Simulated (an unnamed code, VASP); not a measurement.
**One calculation of Zr2TaGe2, two programs**

```
CELL_PARAMETERS angstrom
4.05517 0.00000 0.00000
-2.02758 3.51188 0.00000
0.00000 0.00000 14.40729
ATOMIC_POSITIONS crystal
Zr 0.33333 0.66667 0.32297
Zr 0.33333 0.66667 0.82297
Zr 0.66667 0.33333 0.17703
Zr 0.66667 0.33333 0.67703
Ta 0.00000 0.00000 0.50000
Ta 0.00000 0.00000 0.00000
Ge 0.33333 0.66667 0.09194
Ge 0.33333 0.66667 0.59194
Ge 0.66667 0.33333 0.40806
Ge 0.66667 0.33333 0.90806
```

Alike in both runs: task single point; functional PBE; k mesh 6 × 6 × 2; occupations gaussian, width 0.2 eV; no spin polarisation.

|  | VASP | unnamed code |
| --- | --- | --- |
| version | VASP 6.6.1 | unnamed code |
| potentials or method | VASP PAW PBE potentials, release 64 (Zr_sv, Ta_pv, Ge_d) | scalar-relativistic, plane waves, PAW |
| plane-wave cutoff (eV) | 620 | 420 |
| valence electrons in the cell | 126 | 130 |

VASP gave:

```
gap on the k mesh at the Fermi level (eV) : none
pressure (GPa)                            : 0.2
rms of the force components (eV/Å)        : 0.017
```

**Question.** Estimate the unnamed code's values.

**Answer.** gap on the k mesh at the Fermi level (eV): none; pressure (GPa): 0.1; rms of the force components (eV/Å): 0.014.

Atom by atom the forces differ by 0.004 eV/Å (rms over components). A gap of «none» marks a metal or a gap that the smearing closes. VASP's potentials hold 126 valence electrons a cell and the unnamed code's 130, so a difference there can come from the potentials and not from the codes.

Neither program's run includes spin-orbit coupling.

Run times:

- unnamed code: 17 s of wall time on 1 thread of an AMD EPYC (Zen 3), started by `dft run input.yaml --threads 1 --pin off --max-ram 2560MiB --backend cpu --events-out ev --progress --plain --runs-dir out`.

Each time is that of a single run on a shared host, so it is rough. A run may also have computed things that aren't shown. The unnamed code was a development build. These times show the scale of the cost.
